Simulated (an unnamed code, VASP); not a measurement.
## Sc: VASP beside the unnamed code

```
Sc
1.0
     3.31932    0.00000    0.00000
    -1.65966    2.87461    0.00000
     0.00000    0.00000    5.16186
Sc
2
Direct
  0.33333 0.66667 0.25000
  0.66667 0.33333 0.75000
```

Alike in both runs: functional PBE; k mesh 15 × 15 × 8; occupations gaussian, width 0.1 eV; no spin polarisation.

The unnamed code relaxed the structure, and its values are those at the end. VASP's run is a single point on that final structure, the one shown.

|  | VASP | unnamed code |
| --- | --- | --- |
| version | VASP 6.6.1 | unnamed code |
| potentials or method | VASP PAW PBE potentials, release 64 (Sc_sv) | scalar-relativistic, plane waves, PAW |
| plane-wave cutoff (eV) | 520 | 420 |
| valence electrons in the cell | 22 | 22 |

|  | VASP | unnamed code | unnamed code less VASP |
| --- | --- | --- | --- |
| gap on the k mesh at the Fermi level (eV) | none | none | - |
| pressure (GPa) | 0.0 | 0.0 | -0.02 |

A gap of «none» marks a metal or a gap that the smearing closes.

Cost of the runs:

|  | VASP | unnamed code |
| --- | --- | --- |
| wall time | not given | 9 s |
| run on | 1 core | 4 threads |
| processor | Intel Xeon 8259CL | Arm Neoverse V1 |
| launch command | `mpirun -np 1 vasp_std > vasp.out` | `dft run input.yaml --threads 4 --pin off --max-ram 10240MiB --backend cpu --events-out ev --progress --plain --runs-dir out` |

Each time is that of a single run on a shared host, so it is rough. The unnamed code's time covers its whole relaxation, of 5 steps. The unnamed code was a development build. These times show the scale of the cost.
